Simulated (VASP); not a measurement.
A run of VASP 6.6.1 is set up as follows.

The input POSCAR:

```
GaN
1.0
    0.0000000000      2.2826708204      2.2152027174
    2.2826708204      0.0000000000      2.2152027174
    2.2826708204      2.2826708204      0.0000000000
Ga N
1 1
Direct
    0.0000000000      0.0000000000      0.0000000000
    0.7500000000      0.7500000000      0.7500000000
```

The input INCAR.step1:

```
SYSTEM = GaN
PREC     = Accurate       ! precision mode
ENCUT    = 1460           ! plane-wave cutoff, eV
ISMEAR   = 0              ! smearing method
SIGMA    = 0.05           ! smearing width, eV
LREAL    = .False.        ! projectors in reciprocal space
LASPH    = .True.         ! aspherical terms in the spheres
NELM     = 120            ! most SCF steps
NBANDS   = 16             ! bands
GGA      = PE             ! functional
ALGO     = Normal         ! electronic algorithm
EDIFF    = 1E-5           ! SCF threshold, eV
LWAVE    = .True.         ! write WAVECAR
LCHARG   = .False.        ! write CHGCAR
GGA_COMPAT= .False.
```

INCAR.step2

```
SYSTEM = GaN
PREC     = Accurate       ! precision mode
ENCUT    = 1460           ! plane-wave cutoff, eV
EDIFF    = 1E-6           ! SCF threshold, eV
ISMEAR   = 0              ! smearing method
SIGMA    = 0.05           ! smearing width, eV
LREAL    = .False.        ! projectors in reciprocal space
LASPH    = .True.         ! aspherical terms in the spheres
NELM     = 120            ! most SCF steps
ALGO     = Normal         ! electronic algorithm
ISIF     = 2              ! what is computed and relaxed
LWAVE    = .False.        ! write WAVECAR
LCHARG   = .True.         ! write CHGCAR
METAGGA  = R2SCAN         ! meta-GGA
LMIXTAU  = .True.       
LELF     = .True.         ! ELF
LVHAR    = .True.       
NBANDS   = 16             ! bands
ISTART   = 1            
GGA_COMPAT= .False.
```

Contents of KPOINTS:

```
regular mesh
0
Gamma
  10 10 10
  0 0 0
```

Potentials or basis: VASP PAW PBE potentials, release 64 (Ga_d, N_h).

Launch:

```sh
$ cat potpaw_PBE.64/Ga_d/POTCAR potpaw_PBE.64/N_h/POTCAR > POTCAR
$ cp INCAR.step1 INCAR
$ mpirun -np 1 vasp_std > vasp.out
$ cp INCAR.step2 INCAR
$ mpirun -np 1 vasp_std > vasp.out
```

(1) Predict the band gap on the k mesh.

(2) Estimate the pressure.

## Answers

(1) 1.97 eV.

(2) -1.8 GPa.

Caveat: the cell differs from its parent crystal (strain +0.015 along x and y, -0.015 along z); the PAW data sets were made with another functional, which shifts forces and pressure a little.

Cost: the r2SCAN single point behind this (2 atoms in its input) took 6.8 min of wall time on one MPI rank of Intel Xeon Platinum 8259CL (Skylake/Cascade Lake). The host was shared with other jobs.
